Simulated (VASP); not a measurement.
# MgB2 (P6/mmm) in VASP: a series of runs

The runs below take MgB2 through vibrations by perturbation theory, elastic constants, with PBE, PBEsol.

All numbers are computed with VASP 6.6.1; they aren't measurements. Logs are shortened: lines on timing, memory, paths and dates and some standing lists are left out, and cuts for length are marked.

## Step 1: The cell of the first run

It takes space group P6/mmm (No. 191, hexagonal). Conventional cell: a = 3.085 Å, b = 3.085 Å, c = 3.523 Å, α = 90.00°, β = 90.00°, γ = 120.00°. Within 3.3 Å of Mg (site symmetry 6/mmm) lie 12 B at 2.51 Å and 6 Mg at 3.08 to 3.09 Å. Within 2.4 Å of B (site symmetry -6m2) lie 3 B at 1.78 Å.

## Step 2: Vibrations by perturbation theory, PBE

INCAR reads:

```
SYSTEM = MgB2
PREC     = Accurate       ! precision mode
ENCUT    = 520            ! plane-wave cutoff, eV
EDIFF    = 1E-8           ! SCF threshold, eV
ISMEAR   = -1             ! smearing method
SIGMA    = 0.05           ! smearing width, eV
LREAL    = .FALSE.        ! projectors in reciprocal space
LASPH    = .TRUE.         ! aspherical terms in the spheres
NELM     = 100            ! most SCF steps
ALGO     = Normal         ! electronic algorithm
ISIF     = 2              ! what is computed and relaxed
LWAVE    = .FALSE.        ! write WAVECAR
LCHARG   = .FALSE.        ! write CHGCAR
GGA      = PE             ! functional
NBANDS   = 11             ! bands
IBRION   = 8              ! ionic algorithm
NSW      = 1              ! ionic steps
```

KPOINTS reads:

```
Automatic mesh
0
G
  7 7 6
  0 0 0
```

POSCAR reads:

```
MgB2
1.0
    3.0850000000      0.0000000000      0.0000000000
   -1.5425000000      2.6716883707      0.0000000000
    0.0000000000      0.0000000000      3.5230000000
Mg B
1 2
Direct
    0.0000000000      0.0000000000      0.0000000000
    0.6666666667      0.3333333333      0.5000000000
    0.3333333333      0.6666666667      0.5000000000
```

Potentials or basis: VASP PAW PBE potentials, release 64 (Mg, B).

Started as:

```bash
> cat potpaw_PBE.64/Mg/POTCAR potpaw_PBE.64/B/POTCAR > POTCAR
> mpirun -np 1 vasp_std > vasp.out
```

OUTCAR:

```text
SYSTEM = MgB2
   PREC = Accurate
   ENCUT = 520
   EDIFF = 1E-8
   ISMEAR = -1
   LREAL = .FALSE.
   LASPH = .TRUE.
   NELM = 100
   ISIF = 2
   GGA = PE
   IBRION = 8
   NSW = 1

 ion  position               nearest neighbor table
   1  0.000  0.000  0.000-   2 2.51   3 2.51   2 2.51   3 2.51   2 2.51   2 2.51   3 2.51   3 2.51
                             2 2.51   2 2.51   3 2.51   3 2.51
   2  0.667  0.333  0.500-   3 1.78   3 1.78   3 1.78   1 2.51   1 2.51   1 2.51   1 2.51   1 2.51
                             1 2.51
   3  0.333  0.667  0.500-   2 1.78   2 1.78   2 1.78   1 2.51   1 2.51   1 2.51   1 2.51   1 2.51
                             1 2.51

  LATTYP: Found a hexagonal cell.
 ALAT       =     3.0850000000
 C/A-ratio  =     1.1419773096

  Lattice vectors:

 A1 = (   3.0850000000,   0.0000000000,   0.0000000000)
 A2 = (  -1.5425000000,   2.6716883707,   0.0000000000)
 A3 = (   0.0000000000,   0.0000000000,   3.5230000000)

Analysis of symmetry for initial positions (statically):
=====================================================================
 Subroutine PRICEL returns:
 Original cell was already a primitive cell.

 Routine SETGRP: Setting up the symmetry group for a
 hexagonal supercell.

 Subroutine GETGRP returns: Found 24 space group operations
 (whereof 24 operations were pure point group operations)
 out of a pool of 24 trial point group operations.

The static configuration has the point symmetry D_6h.

Analysis of symmetry for dynamics (positions and initial velocities):
=====================================================================
 Subroutine PRICEL returns:
 Original cell was already a primitive cell.

 Routine SETGRP: Setting up the symmetry group for a
 hexagonal supercell.

 Subroutine GETGRP returns: Found 24 space group operations
 (whereof 24 operations were pure point group operations)
 out of a pool of 24 trial point group operations.

The dynamic configuration has the point symmetry D_6h.

 Subroutine INISYM returns: Found 24 space group operations
 (whereof 24 operations are pure point group operations),
 and found     1 'primitive' translations

----------------------------------------------------------------------------------------

                                     Primitive cell

  volume of cell :      29.0371

  direct lattice vectors                    reciprocal lattice vectors
     3.085000000  0.000000000  0.000000000     0.324149109  0.187147575  0.000000000
    -1.542500000  2.671688371  0.000000000     0.000000000  0.374295150  0.000000000
     0.000000000  0.000000000  3.523000000     0.000000000  0.000000000  0.283848992

  length of vectors
     3.085000000  3.085000000  3.523000000     0.374295150  0.374295150  0.283848992

  position of ions in fractional coordinates (direct lattice)
     0.000000000  0.000000000  0.000000000
     0.666666667  0.333333333  0.500000000
     0.333333333  0.666666667  0.500000000

  ion indices of the primitive-cell ions
   primitive index   ion index
                 1           1
                 2           2
                 3           3

----------------------------------------------------------------------------------------

 KPOINTS: Automatic mesh

Automatic generation of k-mesh.
 Grid dimensions read from file:
 generate k-points for:    7    7    6
[... 103 lines left out ...]

 number of electron       8.0000000 magnetization

 Free energy of the ion-electron system (eV)
  ---------------------------------------------------
  ext. energy  EPLUGINS =         0.00000000
  ---------------------------------------------------
  free energy    TOTEN  =       -15.33028992 eV

  energy without entropy =      -15.32290362  energy(sigma->0) =      -15.32659677

 E-fermi :   5.1038     XC(G=0): -10.9132

 val. band max:        5.0902278926   @ k =   0.4286   0.0000   0.0000
 cond. band min:       5.1313688520   @ k =   0.1429  -0.0000   0.3333
 fundamental gap:      0.0411409593
 Fermi energy:         5.1037963025

 k-point     1 :       0.0000    0.0000    0.0000
  band No.  band energies     occupation
      1      -7.1667      2.00000
      2       2.3217      2.00000
      3       5.5948      0.00011
      4       5.5948      0.00011
      5       6.9245      0.00000
      6      11.5391      0.00000
      7      11.5391      0.00000
      8      13.3280      0.00000
      9      15.1784      0.00000
     10      17.8985      0.00000
     11      21.4199      0.00000
[... 309 lines left out ...]
 k-point    24 :       0.2857    0.2857    0.3333
  band No.  band energies     occupation
      1      -2.4704      2.00000
      2      -0.6205      2.00000
      3       0.4045      2.00000
      4       2.9907      2.00000
      5       5.0095      1.73671
      6       9.9784      0.00000
      7      15.1313      0.00000
      8      15.6259      0.00000
      9      16.3743      0.00000
     10      18.3263      0.00000
     11      19.7099      0.00000

 [... further k-points ...]
[... 5 lines left out ...]
  --------------------------------------------------------------------------------------
  -------------------------------------------------------------------------------------
  Total       -0.3856797     -0.3856797      0.0275364      0.0000000      0.0000000      0.0000000
  in kB      -21.2805927    -21.2805927      1.5193706      0.0000000      0.0000000      0.0000000
  external PRESSURE =     -13.6806049 kB  Pullay stress =       0.0000000 kB

 VOLUME and BASIS-vectors are now :
 -----------------------------------------------------------------------------
  energy-cutoff  :      520.00
  volume of cell :       29.04
      direct lattice vectors                 reciprocal lattice vectors
     3.085000000  0.000000000  0.000000000     0.324149109  0.187147575  0.000000000
    -1.542500000  2.671688371  0.000000000     0.000000000  0.374295150  0.000000000
     0.000000000  0.000000000  3.523000000     0.000000000  0.000000000  0.283848992

 POSITION                                       TOTAL-FORCE (eV/Angst)
 -----------------------------------------------------------------------------------
      0.00000      0.00000      0.00000         0.000000      0.000000      0.000000
      1.54250      0.89056      1.76150        -0.000000     -0.000000     -0.000000
     -0.00000      1.78113      1.76150        -0.000000      0.000000      0.000000
 -----------------------------------------------------------------------------------
    total drift:                                0.000000     -0.000000      0.000000

  FREE ENERGIE OF THE ION-ELECTRON SYSTEM (eV)
  ---------------------------------------------------
  free  energy   TOTEN  =       -15.3302899204 eV

  energy  without entropy=      -15.3229036242  energy(sigma->0) =      -15.32659677

[... ionic steps 2 to 3 ...]

--------------------------------------- Ionic step        4  -------------------------------------------

------------------------ aborting loop because EDIFF is reached ----------------------------------------
[... 11 lines left out ...]
[... ionic steps 8 to 8 ...]

--------------------------------------- Ionic step        9  -------------------------------------------

 Free energy of the ion-electron system (eV)
  ---------------------------------------------------
  ---------------------------------------------------
  free energy    TOTEN  =        -0.04186090 eV

  energy without entropy =       -0.04186090

------------------------ aborting loop because EDIFF is reached ----------------------------------------

 INTERNAL STRAIN TENSOR  FOR ION    2  DIRECTION 3   (eV/Angst):
 -----------------------------------------------------------------------------
     0.00279  0.00000  0.00000
     0.00000  0.00279  0.00000
     0.00000  0.00000 -0.00770

 INTERNAL STRAIN TENSOR FOR ION    3 for displacements in x,y,z  (eV/Angst):
          X           Y           Z          XY          YZ          ZX
  --------------------------------------------------------------------------------
  x     0.00000    -0.00000     0.00000    -3.89525     0.00000     0.00000
  y    -3.89525     3.89525     0.00000     0.00000     0.00000     0.00000
  z     0.00000     0.00000     0.00000     0.00000    -0.00000     0.00000

 SECOND DERIVATIVES (NOT SYMMETRIZED)
 ------------------------------------
               1X          1Y          1Z          2X          2Y          2Z          3X          3Y          3Z
  1X    -4.570950    0.000000    0.000000    2.285475    0.000000    0.000000    2.285475    0.000000    0.000000
  1Y     0.000000   -4.570950    0.000000    0.000000    2.285475    0.000000    0.000000    2.285475    0.000000
  1Z     0.000000   -0.000000   -6.724957    0.000000    0.000000    3.362479    0.000000    0.000000    3.362479
  2X     2.282374   -0.000000    0.000000   -6.484752   -0.000000    0.000000    4.202377    0.000000    0.000000
  2Y     0.000000    2.282374    0.000000    0.000000   -6.484752    0.000000    0.000000    4.202377    0.000000
  2Z     0.000000    0.000000    3.361996    0.000000   -0.000000  -10.806564    0.000000    0.000000    7.444568
  3X     2.282374   -0.000000    0.000000    4.202377    0.000000    0.000000   -6.484752   -0.000000    0.000000
  3Y     0.000000    2.282374    0.000000    0.000000    4.202377    0.000000    0.000000   -6.484752    0.000000
  3Z     0.000000    0.000000    3.361996    0.000000    0.000000    7.444568    0.000000   -0.000000  -10.806564

 Eigenvectors and eigenvalues of the dynamical matrix
 ----------------------------------------------------

   1 f  =   20.312468 THz   127.627004 2PiTHz  677.551017 cm-1    84.005582 meV
             X         Y         Z           dx          dy          dz
      0.000000  0.000000  0.000000     0.000000    0.000000    0.000000
      1.542500  0.890563  1.761500     0.000000    0.000000   -0.707107
     -0.000000  1.781126  1.761500    -0.000000   -0.000000    0.707107
[... 43 lines left out ...]
   9 f/i=    0.003347 THz     0.021029 2PiTHz    0.111637 cm-1     0.013841 meV
             X         Y         Z           dx          dy          dz
      0.000000  0.000000  0.000000     0.713286   -0.141754    0.000000
      1.542500  0.890563  1.761500     0.476040   -0.094605    0.000000
     -0.000000  1.781126  1.761500     0.476040   -0.094605    0.000000

--------------------------------------------------------------------------------------------------------

 ELASTIC MODULI CONTR FROM IONIC RELAXATION (kBar)
 Direction    XX          YY          ZZ          XY          YZ          ZX
 --------------------------------------------------------------------------------
 XX        -156.6741    156.6741      0.0000      0.0000      0.0000      0.0000
 YY         156.6741   -156.6741      0.0000     -0.0000     -0.0000      0.0000
 ZZ           0.0000      0.0000      0.0000      0.0000      0.0000      0.0000
 XY           0.0000     -0.0000      0.0000   -156.6741      0.0000      0.0000
 YZ           0.0000     -0.0000      0.0000      0.0000     -0.0000      0.0000
 ZX           0.0000      0.0000      0.0000      0.0000      0.0000      0.0000
 --------------------------------------------------------------------------------
```

It took 3.8 min on 1 thread of AMD EPYC 7R13, shared host; peak memory 0.2 GiB.

Results:

```yaml
Highest_phonon_frequency_at_Γ_LO-TO_splitting_left_out: 678 cm⁻¹
```

Phonon frequencies in cm⁻¹ (negative: imaginary):
```tsv
q point	frequencies
(0.000, 0.000, 0.000)	0 0 0 329 329 400 518 518 678
```

Caveat: the cell wasn't relaxed at this level first, which shifts response properties.

## Step 3: Elastic constants, PBEsol

INCAR reads:

```
PREC     = Accurate       # precision mode
ENCUT    = 600            # plane-wave cutoff, eV
EDIFF    = 1E-8           # SCF threshold, eV
ISMEAR   = -1             # smearing method
SIGMA    = 0.05           # smearing width, eV
LREAL    = F              # projectors in reciprocal space
LASPH    = T              # aspherical terms in the spheres
NELM     = 100            # most SCF steps
ALGO     = Normal         # electronic algorithm
ISIF     = 3              # what is computed and relaxed
LWAVE    = F              # write WAVECAR
LCHARG   = F              # write CHGCAR
GGA      = PS             # functional
IBRION   = 6              # ionic algorithm
NFREE    = 2            
POTIM    = 0.015          # step
NSW      = 1              # ionic steps
```

KPOINTS reads:

```
regular mesh
0
Gamma
  8 8 6
```

POSCAR is that of step 2.

Potentials or basis: VASP PAW PBE potentials, release 64 (Mg, B).

Started as:

```bash
> cat potpaw_PBE.64/Mg/POTCAR potpaw_PBE.64/B/POTCAR > POTCAR
> mpirun -np 1 vasp_std > vasp.out
```

It took 5.3 min on 1 thread of AMD EPYC 7R13 (Zen 3), shared host; peak memory 0.2 GiB.

It converged, with:

```
Voigt bulk modulus                                      : 146 GPa
Highest phonon frequency at Γ, LO-TO splitting left out : 683 cm⁻¹
```

Phonon frequencies in cm⁻¹ (negative: imaginary):
| q point | frequencies |
| --- | --- |
| (0.000, 0.000, 0.000) | 0 0 0 331 331 392 477 477 683 |

Elastic tensor in Voigt notation (GPa, in the Cartesian axes of the cell as first typed):
```
373  80  46   0   0   0
 80 373  46   0   0   0
 46  46 224   0   0   0
  0   0   0  54   0   0
  0   0   0   0  54   0
  0   0   0   0   0 147
```

Clamped-ion elastic tensor (GPa):
```
401  52  46   0   0   0
 52 401  46   0   0   0
 46  46 224   0   0   0
  0   0   0  54   0   0
  0   0   0   0  54   0
  0   0   0   0   0 175
```

Note on the elastic constants: the pressures along x, y and z are −2.7, −2.7 and −3.7 GPa, from OUTCAR's first "in kB" line. That line isn't among those quoted here. With IBRION = 6, VASP's tables follow a convention in which the nine constants of the upper-left block (C11, C12, …, C33) lack the cell's pressure, while stability, moduli and sound speeds follow from the slopes of stress against strain, which include it. So each of those nine had the mean of the pressures along its two axes added, and the others, such as C44, are unchanged. For a stress that isn't hydrostatic this is approximate, and the constants may still be off by about 1.1 GPa. That makes C11 373 GPa in place of 375, and the Voigt bulk modulus 146 GPa in place of 149.

Caveat: the cell is under stress, which shifts elastic constants; the PAW data sets were made with another functional, which shifts forces and pressure a little.
